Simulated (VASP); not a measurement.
# Ti8PN6 (a cell with a defect) in VASP: settings compared, part 2 of 2

VASP 6.6.1.

**3. Single point, LDA**

The input, INCAR:

```
SYSTEM = Ti8PN6
  PREC = Accurate
  ENCUT = 520
  EDIFF = 1E-6
  ISMEAR = 1
  SIGMA = 0.1
  LREAL = .FALSE.
  LASPH = .TRUE.
  NELM = 120
  ALGO = Normal
  ISIF = 2
  LWAVE = .FALSE.
  LCHARG = .FALSE.
  NBANDS = 78
  GGA_COMPAT = .FALSE.
```

The input, KPOINTS:

```
regular mesh
0
G
  4 4 4
  0 0 0
```

The input, POSCAR:

```
Ti8PN6
1.0
    0.0000000000      4.2465873500      4.2465873500
    4.2465873500      0.0000000000      4.2465873500
    4.2465873500      4.2465873500      0.0000000000
Ti P N
8 1 6
Direct
    0.0006148400      0.0031423600     -0.0147507500
    0.0006157700      0.0031432600      0.5135188100
   -0.0064465800      0.5052711700      0.0018503400
   -0.0722367900      0.5846402400      0.4950611700
    0.5027143500     -0.0039126000      0.0018617600
    0.5820546200     -0.0697210700      0.4950961200
    0.4969409700      0.4994286300      0.0133558800
    0.4969420200      0.4994296300      0.4927991300
    0.2426544800      0.2451039300      0.5073837100
    0.2419632600      0.7772867500      0.2416379100
    0.2573819400      0.7237462600      0.7606988000
    0.7747489200      0.2444580900      0.2416594200
    0.7212143800      0.2598657200      0.7607228400
    0.7478903100      0.7504262200      0.2197232100
    0.7478903200      0.7504262400      0.7844855100
```

Potentials or basis: VASP PAW LDA potentials, release 64 (Ti_sv, P, N).

Started as:

```sh
$ cat potpaw_LDA.64/Ti_sv/POTCAR potpaw_LDA.64/P/POTCAR potpaw_LDA.64/N/POTCAR > POTCAR
$ mpirun -np 1 vasp_std > vasp.out
```

OUTCAR:

```text
SYSTEM = Ti8PN6
   PREC = Accurate
   ENCUT = 520
   EDIFF = 1E-6
   ISMEAR = 1
   LREAL = .FALSE.
   LASPH = .TRUE.
   NELM = 120
   ISIF = 2

 ion  position               nearest neighbor table
   1  0.001  0.003  0.985-  12 2.12  10 2.12  13 2.15  11 2.15  14 2.15   9 2.50   4 2.82   6 2.82
                             2 2.83
   2  0.001  0.003  0.514-  12 2.12  10 2.12  13 2.15  11 2.15  15 2.15   9 2.50   4 2.82   6 2.82
                             1 2.83
   3  0.994  0.505  0.002-  14 1.97  15 1.97  12 2.04  11 2.05
   4  0.928  0.585  0.495-   9 1.97  15 1.99  14 1.99   6 2.08  10 2.18  13 2.28   1 2.82   2 2.82
                             8 2.88   7 2.88
   5  0.503  0.996  0.002-  15 1.97  14 1.97  10 2.04  13 2.05
   6  0.582  0.930  0.495-   9 1.97  15 1.99  14 1.99   4 2.08  12 2.18  11 2.28   1 2.82   2 2.82
                             8 2.88   7 2.88
   7  0.497  0.499  0.013-  13 2.09  11 2.09  15 2.14  12 2.15  10 2.15   9 2.60   8 2.88   6 2.88
                             4 2.88
   8  0.497  0.499  0.493-  13 2.09  11 2.09  14 2.14  12 2.15  10 2.15   9 2.60   7 2.88   6 2.88
                             4 2.88
   9  0.243  0.245  0.507-   6 1.97   4 1.97   2 2.50   1 2.50   7 2.60   8 2.60
[... 2151 lines left out ...]
  -------------------------------------------------------------------------------------
  Total       20.1879064     20.1879064     -8.0300227    -19.7405677      0.0001699     -0.0001699
  in kB      211.1794640    211.1794640    -83.9995916   -206.4999924      0.0017768     -0.0017774
  external PRESSURE =     112.7864455 kB  Pullay stress =       0.0000000 kB

 VOLUME and BASIS-vectors are now :
 -----------------------------------------------------------------------------
  energy-cutoff  :      520.00
  volume of cell :      153.16
      direct lattice vectors                 reciprocal lattice vectors
     0.000000000  4.246587350  4.246587350    -0.117741603  0.117741603  0.117741603
     4.246587350  0.000000000  4.246587350     0.117741603 -0.117741603  0.117741603
     4.246587350  4.246587350  0.000000000     0.117741603  0.117741603 -0.117741603

 POSITION                                       TOTAL-FORCE (eV/Angst)
 -----------------------------------------------------------------------------------
      4.19729      4.18656      0.01596        -0.000245     -0.000138     -0.261995
      2.19405      2.18332      0.01596         0.000138      0.000245     -0.261995
      2.15354      4.22707      6.36489         0.306964     -0.306964     -0.008030
      4.58505      6.04215      6.42255         0.090403     -0.090403     -0.024436
      4.23788      2.14273      6.36479        -0.308093      0.308093     -0.007524
      6.05298      4.57421      6.42226        -0.105683      0.105683     -0.022864
      2.17758      2.16702      4.23117         0.003358      0.002409      0.253344
      4.21359      4.20302      4.23118        -0.002409     -0.003358      0.253344
      3.19550      3.18510      2.07131         0.015235     -0.015235      0.038703
      4.32695      2.05365      4.32833        -0.001130      0.001130     -0.009420
      6.30383      4.32337      4.16645         0.011674     -0.011674     -0.004230
      2.06434      4.31627      4.32815         0.001949     -0.001949     -0.005440
      4.33402      6.29318      4.16624        -0.011226      0.011226     -0.000450
      4.11982      4.10906      6.36273         0.041334      0.042271      0.030497
      6.51814      6.50737      6.36273        -0.042271     -0.041334      0.030497
 -----------------------------------------------------------------------------------
    total drift:                                0.004684      0.005145      0.000310

  FREE ENERGIE OF THE ION-ELECTRON SYSTEM (eV)
  ---------------------------------------------------
  free  energy   TOTEN  =      -149.5454548909 eV

  energy  without entropy=     -149.5417512275  energy(sigma->0) =     -149.54422034
```

OSZICAR:

```text
N       E                     dE             d eps       ncg     rms          rms(c)
DAV:   1     0.205534737827E+04    0.20553E+04   -0.61586E+04  3744   0.209E+03
DAV:   2     0.217699378840E+03   -0.18376E+04   -0.17888E+04  3744   0.668E+02
DAV:   3    -0.145794965302E+03   -0.36349E+03   -0.35396E+03  5296   0.245E+02
[... 11 lines left out ...]
DAV:  15    -0.149545467426E+03   -0.31748E-04   -0.16065E-03  5528   0.279E-01    0.572E-02
DAV:  16    -0.149545457145E+03    0.10281E-04   -0.43620E-04  5576   0.154E-01    0.238E-02
DAV:  17    -0.149545455232E+03    0.19132E-05   -0.79737E-05  5624   0.585E-02    0.132E-02
DAV:  18    -0.149545455189E+03    0.42843E-07   -0.21400E-05  5600   0.355E-02    0.100E-02
DAV:  19    -0.149545454891E+03    0.29791E-06   -0.80448E-06  4680   0.241E-02
   1 F= -.14954545E+03 E0= -.14954422E+03  d E =-.370366E-02
```

Wall time 17 min (1 thread of Oxide Virtual Turin-like, shared host); peak memory 0.35 GiB.

What came out:

| Quantity | Value |
| --- | --- |
| Free energy | -149.5455 eV |
| Pressure | 11.3 GPa |
| Largest force | 0.436 eV/Å |
| Band gap on the k mesh | zero (an odd number of electrons rules out a gap without spin polarisation) |

Forces on the atoms (eV/Å):
```
Ti   0.000  0.000 -0.262
Ti   0.000  0.000 -0.262
Ti   0.307 -0.307 -0.008
Ti   0.090 -0.090 -0.024
Ti  -0.308  0.308 -0.008
Ti  -0.106  0.106 -0.023
Ti   0.003  0.002  0.253
Ti  -0.002 -0.003  0.253
P    0.015 -0.015  0.039
N   -0.001  0.001 -0.009
N    0.012 -0.012 -0.004
N    0.002 -0.002 -0.005
N   -0.011  0.011  0.000
N    0.041  0.042  0.030
N   -0.042 -0.041  0.030
```

Caveat: an odd number of electrons without spin polarisation forces a metal; a magnetic or distorted state may lie lower.

**4. Single point, PBEsol**

The input, INCAR:

```
  PREC = Accurate
  ENCUT = 520
  EDIFF = 1E-6
  ISMEAR = 1
  SIGMA = 0.1
  LREAL = False
  LASPH = True
  NELM = 120
  ALGO = Normal
  ISIF = 2
  LWAVE = False
  LCHARG = False
  GGA = PS
  NBANDS = 78
  GGA_COMPAT = False
```

The input, KPOINTS:

```
Automatic mesh
0
Gamma
  4 4 4
```

POSCAR is that of step 3.

Potentials or basis: VASP PAW PBE potentials, release 64 (Ti_sv, P, N).

Started as:

```sh
$ cat potpaw_PBE.64/Ti_sv/POTCAR potpaw_PBE.64/P/POTCAR potpaw_PBE.64/N/POTCAR > POTCAR
$ mpirun -np 1 vasp_std > vasp.out
```

Run time: 15 min. Hardware: 1 thread of Oxide Virtual Turin-like, shared host; peak memory 0.41 GiB.

The run converged. Its results:

```yaml
Free_energy: -143.1923 eV
Pressure: 17.3 GPa
Largest_force: 0.216 eV/Å
Band_gap_on_the_k_mesh: zero (an odd number of electrons rules out a gap without spin polarisation)
```

Forces on the atoms (eV/Å):
```
Ti   0.004  0.004 -0.158
Ti  -0.004 -0.004 -0.158
Ti   0.151 -0.151 -0.006
Ti   0.021 -0.021 -0.031
Ti  -0.152  0.152 -0.006
Ti  -0.038  0.038 -0.030
Ti   0.010  0.009  0.140
Ti  -0.009 -0.010  0.140
P    0.016 -0.016  0.041
N   -0.007  0.007 -0.025
N    0.017 -0.017  0.027
N    0.008 -0.008 -0.021
N   -0.017  0.017  0.031
N    0.027  0.028  0.027
N   -0.028 -0.027  0.027
```

Stress tensor (GPa, compression positive):
```
 27.42 -21.20   0.00
-21.20  27.42   0.00
  0.00   0.00  -2.82
```

Levels at points of the mesh, in eV from the Fermi level:
```
           k point  band 63  band 64  band 65  band 66  band 67  band 68
(0.00, 0.00, 0.00)    -0.82    -0.47     0.00     0.42     0.46     0.49
(0.50, 0.00, 0.00)    -0.91    -0.22    -0.21     0.05     0.23     0.51
(0.00, 0.50, 0.00)    -0.91    -0.22    -0.21     0.05     0.23     0.51
(0.00, 0.00, 0.50)    -0.70    -0.64    -0.51    -0.09     0.08     0.49
(0.50, 0.50, 0.00)    -1.29    -1.16    -0.05     0.10     0.56     0.84
(0.00, 0.50, 0.50)    -0.78    -0.72    -0.65    -0.01     0.63     0.83
```

Caveat: the PAW data sets were made with another functional, which shifts forces and pressure a little; an odd number of electrons without spin polarisation forces a metal; a magnetic or distorted state may lie lower.

**5. The runs side by side**

| level | potentials or basis | gap on the mesh (eV) | pressure (GPa) | largest force (eV/Å) |
| --- | --- | --- | --- | --- |
| PBE | VASP PAW PBE potentials, release 64 (Ti_sv, P, N) | none | 25.5 | 0.19 |
| LDA | VASP PAW LDA potentials, release 64 (Ti_sv, P, N) | none | 11.3 | 0.44 |
| PBEsol | VASP PAW PBE potentials, release 64 (Ti_sv, P, N) | none | 17.3 | 0.22 |

Alike in all rows: task single point; no spin polarisation; cell as given; k mesh 4 × 4 × 4; cutoff (eV) 520; smearing methfessel-paxton 0.1 eV.

Caveats: an odd number of electrons without spin polarisation forces a metal; a magnetic or distorted state may lie lower; the PAW data sets were made with another functional, which shifts forces and pressure a little (at least some runs).

Absolute energies hang on the potentials; compare differences alone.
